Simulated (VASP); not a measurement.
A run of VASP 6.6.1 is set up as follows.

The input INCAR:

```
PREC     = Accurate       # precision mode
ENCUT    = 520            # plane-wave cutoff, eV
EDIFF    = 1E-6           # SCF threshold, eV
ISMEAR   = -1             # smearing method
SIGMA    = 0.01           # smearing width, eV
LREAL    = Auto         
LASPH    = T              # aspherical terms in the spheres
NELM     = 200            # most SCF steps
ALGO     = Normal         # electronic algorithm
ISIF     = 2              # what is computed and relaxed
LWAVE    = F              # write WAVECAR
LCHARG   = T              # write CHGCAR
ISPIN    = 2              # spin polarisation
MAGMOM   = 0 0 0 0 0 0 0.01 0 0 0 0 0.01 0 0 0 0 0.01 0.02 0.01 0.02 0.01 0.01 0.08 0.02 0.02 0.02 0.02 0.02 0 0.01 0.01 0.02 0.09 # initial moments
LORBIT   = 11             # projections on sites
NUPDOWN  = 1.0            # fixed moment
GGA      = PE             # functional
LELF     = T              # ELF
LVHAR    = T            
NBANDS   = 90             # bands
GGA_COMPAT= F
```

File KPOINTS:

```
regular mesh
0
Gamma
  1 1 1
```

The input POSCAR:

```
Si16HC16
1.0
   -4.3797050000      4.3797050000     -4.3797050000
    4.3797050000      4.3797050000      4.3797050000
    4.3797050000     -4.3797050000     -4.3797050000
Si C H
16 16 1
Direct
   -0.0034567397     -0.0014177896      0.7451951673
   -0.0015267010      0.2515839537      0.4919150947
   -0.0106877061      0.5075440013      0.2474426931
   -0.0035073138      0.7496681854     -0.0061630863
    0.2500999497      0.0032746498      0.5010506415
    0.2544317483      0.2424223778      0.2474428072
    0.2453944957      0.4985046938     -0.0044242706
    0.2477194240      0.7519009842      0.7496912463
    0.4980201863     -0.0038027675      0.2474437205
    0.4965576449      0.2496031125     -0.0061632005
    0.4987911286      0.5008301929      0.7496917030
    0.4972619160      0.7503717716      0.4993118258
    0.7540020390      0.0071126937      0.0029723463
    0.7454720124      0.2496536867      0.7451958522
    0.7501642234      0.5032106044      0.5010506415
    0.7430863494      0.7511312977      0.2474437205
    0.0013554566      0.0003165738     -0.0046681226
   -0.0037834740      0.2493275232      0.7433561165
   -0.0006841785      0.5065772695      0.4995531663
   -0.0038041375      0.7562584695      0.2474429214
    0.2459812933     -0.0009075954      0.7474433780
    0.2534672997      0.2524270470      0.4995546504
    0.2427149774      0.4958280295      0.2474434922
    0.2471120772      0.7491110703     -0.0015570683
    0.4961132085     -0.0018893967      0.4964435961
    0.5031463306      0.2493075447      0.2474429214
    0.4959998447      0.5002225036     -0.0015580958
    0.5003040159      0.7534151273      0.7515314388
    0.7464273279     -0.0004611041      0.2474440630
    0.7472064899      0.2544669104     -0.0046667527
    0.7459808366      0.4990926330      0.7474431497
    0.7450004053      0.7492243199      0.4964445094
    0.0619986963      0.3151111776      0.2474582192
```

Potentials or basis: VASP PAW PBE potentials, release 64 (Si, C, H).

Launch:

```bash
$ cat potpaw_PBE.64/Si/POTCAR potpaw_PBE.64/C/POTCAR potpaw_PBE.64/H/POTCAR > POTCAR
$ mpirun -np 1 vasp_gam > vasp.out
```

Task: Estimate the pressure.

Result: 2.1 GPa.

Task: Predict the largest force.

Result: 0.013 eV/Å.

Forces on the atoms (eV/Å):
```
Si  -0.001 -0.001 -0.003
Si  -0.002 -0.001  0.002
Si  -0.004  0.000  0.000
Si  -0.002  0.003  0.003
Si  -0.002  0.000  0.003
Si   0.000  0.000  0.004
Si   0.002 -0.001 -0.002
Si  -0.001 -0.002  0.003
Si  -0.001 -0.001 -0.001
Si  -0.003  0.003  0.002
Si  -0.003 -0.002  0.001
Si  -0.003  0.001  0.003
Si  -0.001 -0.003  0.001
Si   0.003 -0.001  0.001
Si  -0.003  0.000  0.002
Si   0.001 -0.001  0.001
C    0.003 -0.003 -0.003
C    0.007 -0.005 -0.007
C   -0.003 -0.006 -0.002
C   -0.003 -0.004 -0.002
C    0.002  0.006 -0.002
C    0.002 -0.006  0.003
C    0.001  0.012 -0.001
C    0.005  0.005  0.001
C    0.005  0.005 -0.002
C    0.002 -0.004  0.003
C   -0.001  0.005 -0.005
C   -0.006 -0.009  0.006
C    0.000  0.002  0.000
C    0.003 -0.003 -0.003
C    0.002  0.006 -0.002
C    0.002  0.005 -0.005
H   -0.002 -0.002  0.002
```

Caveat: the k points lie up to 1.01 Å⁻¹ apart, too coarse for converged energies, forces and pressures; the total moment is fixed, so each spin has its own Fermi level and the state may be an excited one.

The PBE single point behind this (33 atoms in its input) took 3.1 min of wall time on one MPI rank of Intel Xeon 8481C. The host was shared, so the time is rough.
